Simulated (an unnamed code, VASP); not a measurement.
One calculation of PbSe, two programs

```
Pb Se
1.0
     0.00000    3.08868    3.08868
     3.08868    0.00000    3.08868
     3.08868    3.08868    0.00000
Pb Se
1 1
Direct
  0.00000 0.00000 0.00000
  0.50000 0.50000 0.50000
```

Alike in both runs: task single point; functional r2SCAN; k mesh 6 × 6 × 6; no spin polarisation.

|  | VASP | unnamed code |
| --- | --- | --- |
| version | VASP 6.6.1 | unnamed code |
| potentials or method | VASP PAW PBE potentials, release 64 (Pb_d, Se) | plane waves, PAW |
| plane-wave cutoff (eV) | 550 | 500 |
| occupations | gaussian, width 0.01 eV | fixed |
| valence electrons in the cell | 20 | 30 |

```tsv
	VASP	unnamed code	unnamed code less VASP
gap on the k mesh at the Fermi level (eV)	0.67	0.66	-0.006
pressure (GPa)	0.0	0.0	-0.02
```

VASP's potentials were made for PBE, not for r2SCAN. VASP's potentials hold 20 valence electrons a cell and the unnamed code's 30, so a difference there can come from the potentials and not from the codes.

Neither program's run includes spin-orbit coupling.

How long it took:

|  | VASP | unnamed code |
| --- | --- | --- |
| wall time | not given | 3.1 s |
| run on | 1 core | 2 threads |
| processor | Intel Xeon 8259CL | Intel Xeon at 2.5 GHz (Skylake/Cascade Lake) |
| launch command | `mpirun -np 1 vasp_std > vasp.out` | `dft run input.yaml --threads 2 --pin off --max-ram 3686MiB --backend cpu --events-out ev --progress --plain --runs-dir out` |

Each run was timed once on a shared host, so it is rough. A run may also have computed things that aren't shown. The unnamed code was a development build. These times show the scale of the cost.
